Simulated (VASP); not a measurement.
# W3Au2 (P6/mmm) in VASP: single point with PBE

Aim: the single point of W3Au2 with PBE.

All numbers are computed with VASP 6.6.1; they aren't measurements. Logs are shortened: lines on timing, memory, paths and dates and some standing lists are left out, and cuts for length are marked.

### Step 1. The cell of the first run

It takes space group P6/mmm (No. 191, hexagonal). The conventional cell has a = 5.333 Å, b = 5.333 Å, c = 5.195 Å, α = 90.00°, β = 90.00°, γ = 120.00°. W (site symmetry mmm) has 2 Au at 2.67 Å and 4 W at 2.67 Å within 3.5 Å. Within 3.4 Å of Au (site symmetry 6/mmm) lie 2 Au at 2.60 Å. Au (site symmetry 6/mmm) has 2 Au at 2.60 Å and 6 W at 2.67 Å within 3.4 Å.

The cell was generated, and may not be a known phase.

### Step 2. Single point, PBE

Contents of INCAR:

```
  PREC = Accurate
  ENCUT = 520
  EDIFF = 1E-6
  ISMEAR = 0
  SIGMA = 0.1
  LREAL = F
  LASPH = T
  NELM = 100
  ALGO = Fast
  ISIF = 2
  LWAVE = F
  LCHARG = F
  GGA = PE
  NBANDS = 40
```

Contents of KPOINTS:

```
Automatic mesh
0
Gamma
  12 12 8
```

Contents of POSCAR:

```
W3Au2
1.0
    5.3332586442      0.0000000000      0.0000000000
   -2.6666293221      4.6187374709      0.0000000000
    0.0000000000      0.0000000000      5.1946728527
W Au
3 2
Direct
    0.5000000000      0.0000000000      0.0000000000
    0.0000000000      0.5000000000      0.0000000000
    0.5000000000      0.5000000000      0.0000000000
    0.0000000000      0.0000000000      0.5000000000
    0.0000000000      0.0000000000      0.0000000000
```

Potentials or basis: VASP PAW PBE potentials, release 64 (W_sv, Au).

On the command line:

```console
$ cat potpaw_PBE.64/W_sv/POTCAR potpaw_PBE.64/Au/POTCAR > POTCAR
$ mpirun -np 1 vasp_std > vasp.out
```

OUTCAR:

```text
PREC = Accurate
   ENCUT = 520
   EDIFF = 1E-6
   ISMEAR = 0
   LREAL = F
   LASPH = T
   NELM = 100
   ISIF = 2
   GGA = PE

 ion  position               nearest neighbor table
   1  0.500  0.000  0.000-   5 2.67   5 2.67   2 2.67   3 2.67   3 2.67   2 2.67
   2  0.000  0.500  0.000-   3 2.67   3 2.67   5 2.67   5 2.67   1 2.67   1 2.67
   3  0.500  0.500  0.000-   2 2.67   2 2.67   5 2.67   1 2.67   1 2.67   5 2.67
   4  0.000  0.000  0.500-   5 2.60   5 2.60
   5  0.000  0.000  0.000-   4 2.60   4 2.60   1 2.67   1 2.67   3 2.67   2 2.67   2 2.67   3 2.67

  LATTYP: Found a hexagonal cell.
 ALAT       =     5.3332586442
 C/A-ratio  =     0.9740148002

  Lattice vectors:

 A1 = (   5.3332586442,   0.0000000000,   0.0000000000)
 A2 = (  -2.6666293221,   4.6187374709,   0.0000000000)
 A3 = (   0.0000000000,   0.0000000000,   5.1946728527)

Analysis of symmetry for initial positions (statically):
=====================================================================
 Subroutine PRICEL returns:
 Original cell was already a primitive cell.

 Routine SETGRP: Setting up the symmetry group for a
 hexagonal supercell.

 Subroutine GETGRP returns: Found 24 space group operations
 (whereof 24 operations were pure point group operations)
 out of a pool of 24 trial point group operations.

The static configuration has the point symmetry D_6h.

Analysis of symmetry for dynamics (positions and initial velocities):
=====================================================================
 Subroutine PRICEL returns:
 Original cell was already a primitive cell.

 Routine SETGRP: Setting up the symmetry group for a
 hexagonal supercell.

 Subroutine GETGRP returns: Found 24 space group operations
 (whereof 24 operations were pure point group operations)
 out of a pool of 24 trial point group operations.

The dynamic configuration has the point symmetry D_6h.

 Subroutine INISYM returns: Found 24 space group operations
 (whereof 24 operations are pure point group operations),
 and found     1 'primitive' translations

----------------------------------------------------------------------------------------

                                     Primitive cell

  volume of cell :     127.9600

  direct lattice vectors                    reciprocal lattice vectors
     5.333258644  0.000000000  0.000000000     0.187502626  0.108254691  0.000000000
    -2.666629322  4.618737471  0.000000000     0.000000000  0.216509383  0.000000000
     0.000000000  0.000000000  5.194672853     0.000000000  0.000000000  0.192504904

  length of vectors
     5.333258644  5.333258644  5.194672853     0.216509383  0.216509383  0.192504904

  position of ions in fractional coordinates (direct lattice)
     0.500000000  0.000000000  0.000000000
     1.000000000  0.500000000  0.000000000
     0.500000000  0.500000000  0.000000000
     0.000000000  0.000000000  0.500000000
     0.000000000  0.000000000  0.000000000

  ion indices of the primitive-cell ions
   primitive index   ion index
                 1           1
                 2           2
                 3           3
                 4           4
                 5           5

----------------------------------------------------------------------------------------

 KPOINTS: Automatic mesh

Automatic generation of k-mesh.
 Grid dimensions read from file:
 generate k-points for:   12   12    8

 Generating k-lattice:

  Cartesian coordinates                     Fractional coordinates (reciprocal lattice)
     0.015625219  0.009021224  0.000000000     0.083333333  0.000000000  0.000000000
     0.000000000  0.018042449  0.000000000     0.000000000  0.083333333  0.000000000
     0.000000000  0.000000000  0.024063113     0.000000000  0.000000000  0.125000000

  Length of vectors
     0.018042449  0.018042449  0.024063113

  Shift w.r.t. Gamma in fractional coordinates (k-lattice)
     0.000000000  0.000000000  0.000000000

 Subroutine IBZKPT returns following result:
 ===========================================

 Found     95 irreducible k-points:

 Following reciprocal coordinates:
            Coordinates               Weight
  0.000000  0.000000  0.000000      1.000000
  0.083333  0.000000  0.000000      6.000000
  0.166667  0.000000  0.000000      6.000000
  0.250000  0.000000  0.000000      6.000000
  0.333333  0.000000  0.000000      6.000000
  0.416667  0.000000  0.000000      6.000000
[... 16 lines left out ...]
  0.250000  0.000000  0.125000     12.000000
  0.333333  0.000000  0.125000     12.000000
 [... further k-points ...]
   k-points           NKPTS =     95   k-points in BZ     NKDIM =     95   number of bands    NBANDS=     40
   number of dos      NEDOS =    301   number of ions     NIONS =      5
   total plane-waves  NPLWV =  64000
   dimension x,y,z NGX =    40 NGY =   40 NGZ =   40
   dimension x,y,z NGXF=    80 NGYF=   80 NGZF=   80
   ions per type =               3   2
   NGX,Y,Z   is equivalent  to a cutoff of  12.47, 12.47, 12.80 a.u.
   NGXF,Y,Z  is equivalent  to a cutoff of  24.94, 24.94, 25.60 a.u.
 SYSTEM =  unknown system
   PREC   = accura    normal or accurate (medium, high low for compatibility)
   ISTART =      0    job   : 0-new  1-cont  2-samecut
   ICHARG =      2    charge: 1-file 2-atom 10-const
   ISPIN  =      1    spin polarized calculation?
   LNONCOLLINEAR =      F non collinear calculations
   LSORBIT =      F    spin-orbit coupling
   LASPH  =      T    aspherical Exc in radial PAW
   ENCUT  =  520.0 eV  38.22 Ry    6.18 a.u.   9.92  9.92  9.66*2*pi/ulx,y,z
   NELM   =    100;   NELMIN=  2; NELMDL= -5     # of ELM steps
   EDIFF  = 0.1E-05   stopping-criterion for ELM
   LREAL  =      F    real-space projection
   EDIFFG = 0.1E-04   stopping-criterion for IOM
   NSW    =      0    number of steps for IOM
   IBRION =     -1    ionic relax: 0-MD 1-quasi-New 2-CG
   NFREE  =      0    steps in history (QN), initial steepest desc. (CG)
   ISIF   =      2    stress and relaxation
   ISYM   =      2    0-nonsym 1-usesym 2-fastsym
   POTIM  = 0.5000    time-step for ionic-motion
   TEBEG  =    0.0;   TEEND  =   0.0 temperature during run
   PSTRESS=    0.0 pullay stress
   NELECT =      64.0000    total number of electrons
   NUPDOWN=      -1.0000    fix difference up-down
   EMIN   =  10.00;   EMAX   =-10.00  energy-range for DOS
   EFERMI =   0.00;   METHOD = LEGACY
   ISMEAR =     0;   SIGMA  =   0.10  broadening in eV -4-tet -1-fermi 0-gaus
   EFERMI_NEDOS =   21; number of points for ismear=-14 and -15
   IALGO  =     68    algorithm
   IMIX   =      4    mixing-type and parameters
     AMIX     =   0.40;   BMIX     =  1.00
     AMIX_MAG =   1.60;   BMIX_MAG =  1.00
  volume/ion in A,a.u.               =      25.59       172.70
  Fermi-wavevector in a.u.,A,eV,Ry     =   1.299501  2.455702 22.976214  1.688704
  Thomas-Fermi vector in A             =   2.430761
   LORBIT       =      0    0 simple, 1 ext, 2 COOP (PROOUT), +10 PAW based schemes
   GGA     = PE    functional components
   LHFCALC =     F    Hartree Fock is set to
   AEXX    =    0.0000 exact exchange contribution
   IVDW    =     0    specifies the selected vdW correction
   LEPSILON=     F    determine dielectric tensor
   LRPA    =     F    only Hartree local field effects (RPA)
 non-spin polarized calculation
 RMM-DIIS sequential band-by-band and
 Gauss-broadening in eV      SIGMA  =   0.10
  energy-cutoff  :      520.00
  volume of cell :      127.96
 maximum number of plane-waves:      3486
 NGX is ok and might be reduce to    40

 number of electron      64.0000005 magnetization

 Free energy of the ion-electron system (eV)
  ---------------------------------------------------
  ext. energy  EPLUGINS =         0.00000000
  ---------------------------------------------------
  free energy    TOTEN  =       -35.67643711 eV

  energy without entropy =      -35.64652836  energy(sigma->0) =      -35.66148274

 E-fermi :   5.0847     XC(G=0): -10.3041

 val. band max:        5.0823405855   @ k =   0.3333   0.0000   0.0000
 cond. band min:       5.0930407936   @ k =   0.1667   0.1667   0.3750
 fundamental gap:      0.0107002081
 Fermi energy:         5.0847315584

 k-point     1 :       0.0000    0.0000    0.0000
  band No.  band energies     occupation
      1     -69.1163      2.00000
      2     -68.9956      2.00000
      3     -68.9956      2.00000
      4     -33.8838      2.00000
      5     -33.6289      2.00000
      6     -33.6289      2.00000
[... 32 lines left out ...]
     39       8.2690      0.00000
     40       8.2732      0.00000

 k-point     2 :       0.0833    0.0000    0.0000
  band No.  band energies     occupation
      1     -69.1145      2.00000
      2     -68.9974      2.00000
      3     -68.9956      2.00000
      4     -33.8662      2.00000
      5     -33.6267      2.00000
      6     -33.6170      2.00000
[... 32 lines left out ...]
     39       8.2556      0.00000
     40       8.3224      0.00000

 k-point     3 :       0.1667    0.0000    0.0000
  band No.  band energies     occupation
      1     -69.1092      2.00000
      2     -69.0027      2.00000
      3     -68.9955      2.00000
      4     -33.8180      2.00000
      5     -33.6168      2.00000
      6     -33.5824      2.00000
[... 32 lines left out ...]
     39       8.2815      0.00000
     40       8.3890      0.00000

 k-point     4 :       0.2500    0.0000    0.0000
  band No.  band energies     occupation
      1     -69.1010      2.00000
      2     -69.0110      2.00000
      3     -68.9955      2.00000
      4     -33.7581      2.00000
      5     -33.5836      2.00000
      6     -33.5273      2.00000
[... 32 lines left out ...]
     39       8.4591      0.00000
     40       8.6332      0.00000
[... 772 lines left out ...]
     39       8.1707      0.00000
     40       8.8952      0.00000

 k-point    23 :       0.2500    0.0000    0.1250
  band No.  band energies     occupation
      1     -69.1010      2.00000
      2     -69.0110      2.00000
      3     -68.9955      2.00000
      4     -33.7581      2.00000
      5     -33.5836      2.00000
      6     -33.5273      2.00000
[... 32 lines left out ...]
     39       8.1017      0.00000
     40       8.6596      0.00000

 k-point    24 :       0.3333    0.0000    0.1250
  band No.  band energies     occupation
      1     -69.0908      2.00000
      2     -69.0212      2.00000
      3     -68.9955      2.00000
      4     -33.7194      2.00000
      5     -33.5007      2.00000
      6     -33.4563      2.00000
[... 32 lines left out ...]
     39       8.0487      0.00000
     40       8.1518      0.00000

 [... further k-points ...]

------------------------ aborting loop because EDIFF is reached ----------------------------------------

  FORCE on cell =-STRESS in cart. coord.  units (eV):
  Direction    XX          YY          ZZ          XY          YZ          ZX
  --------------------------------------------------------------------------------------
  -------------------------------------------------------------------------------------
  Total        0.1718914      0.1718914     -0.0980149     -0.0000000      0.0000000      0.0000000
  in kB        2.1522396      2.1522396     -1.2272369     -0.0000000      0.0000000      0.0000000
  external PRESSURE =       1.0257474 kB  Pullay stress =       0.0000000 kB

 VOLUME and BASIS-vectors are now :
 -----------------------------------------------------------------------------
  energy-cutoff  :      520.00
  volume of cell :      127.96
      direct lattice vectors                 reciprocal lattice vectors
     5.333258644  0.000000000  0.000000000     0.187502626  0.108254691  0.000000000
    -2.666629322  4.618737471  0.000000000     0.000000000  0.216509383  0.000000000
     0.000000000  0.000000000  5.194672853     0.000000000  0.000000000  0.192504904

 POSITION                                       TOTAL-FORCE (eV/Angst)
 -----------------------------------------------------------------------------------
      2.66663      0.00000      0.00000         0.000000      0.000000      0.000000
     -1.33331      2.30937      0.00000         0.000000      0.000000      0.000000
      1.33331      2.30937      0.00000        -0.000000      0.000000      0.000000
      0.00000      0.00000      2.59734         0.000000      0.000000      0.000000
      0.00000      0.00000      0.00000         0.000000      0.000000      0.000000
 -----------------------------------------------------------------------------------
    total drift:                               -0.000000      0.000000     -0.000000

  FREE ENERGIE OF THE ION-ELECTRON SYSTEM (eV)
  ---------------------------------------------------
  free  energy   TOTEN  =       -35.6764371101 eV

  energy  without entropy=      -35.6465283610  energy(sigma->0) =      -35.66148274
```

Wall time 6.9 min (1 thread of Intel Xeon 8481C, shared host); peak memory 0.52 GiB.

What came out:

| Property | Result |
| --- | --- |
| Free energy | -35.6764 eV |
| Pressure | 0.1 GPa |
| Band gap on the k mesh | zero (bands 32 and 33 overlap by 1.92 eV) |

Levels at points of the mesh, in eV from the Fermi level:
| k point | band 29 | band 30 | band 31 | band 32 | band 33 | band 34 | band 35 | band 36 |
| --- | --- | --- | --- | --- | --- | --- | --- | --- |
| (0.00, 0.00, 0.00) | -0.34 | -0.34 | 0.18 | 0.84 | 0.84 | 1.16 | 1.16 | 2.16 |
| (0.50, 0.00, 0.00) | -1.74 | -1.11 | -0.94 | -0.43 | 0.21 | 0.24 | 0.37 | 0.40 |
| (0.00, 0.00, 0.50) | -0.86 | -0.51 | -0.51 | 1.01 | 1.01 | 2.14 | 2.63 | 2.63 |
| (0.50, 0.00, 0.50) | -1.32 | -1.16 | -0.94 | -0.18 | 0.20 | 0.29 | 0.32 | 0.47 |

Caveat: spin-orbit coupling is left out, which moves the levels of the heavy elements.
